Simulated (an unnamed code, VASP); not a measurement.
# Sc2AlAs3: VASP beside the unnamed code

```xyz
6
Lattice="5.2668 0.0000 0.0000 -2.6334 4.5612 0.0000 0.0000 0.0000 5.3993" Properties=species:S:1:pos:R:3 pbc="T T T"
Sc    0.0000    3.0408    0.0000
Sc    2.6334    1.5204    0.0000
Al    0.0000    0.0000    0.0000
As    0.0000    3.0408    2.6997
As    2.6334    1.5204    2.6997
As    0.0000    0.0000    2.6997
```

Alike in both runs: functional PBE; k mesh 6 × 6 × 4; occupations gaussian, width 0.1 eV; no spin polarisation.

The unnamed code relaxed the structure, and its values are those at the end. VASP's run is a single point on that final structure, the one shown.

|  | VASP | unnamed code |
| --- | --- | --- |
| version | VASP 6.6.1 | unnamed code |
| potentials or method | VASP PAW PBE potentials, release 64 (Sc_sv, Al, As) | scalar-relativistic, plane waves, PAW |
| plane-wave cutoff (eV) | 520 | 420 |
| valence electrons in the cell | 40 | 70 |

|  | VASP | unnamed code | unnamed code less VASP |
| --- | --- | --- | --- |
| gap on the k mesh at the Fermi level (eV) | none | none | - |
| pressure (GPa) | 0.4 | 0.3 | -0.10 |

A gap of «none» marks a metal or a gap that the smearing closes. VASP's potentials hold 40 valence electrons a cell and the unnamed code's 70, so a difference there can come from the potentials and not from the codes.

Run times:

|  | VASP | unnamed code |
| --- | --- | --- |
| wall time | not given | 53 s |
| run on | 1 core | 1 thread |
| processor | Intel Xeon 6975P-C (Granite Rapids) | Intel Xeon Platinum 8488C (Sapphire Rapids) |
| launch command | `mpirun -np 1 vasp_std > vasp.out` | `dft run input.yaml --threads 1 --pin off --max-ram 2560MiB --backend cpu --events-out ev --progress --plain --runs-dir out` |

Each time is that of a single run on a host shared with other jobs, which can slow it. The unnamed code's time covers its whole relaxation, of 5 steps. The unnamed code was a development build.
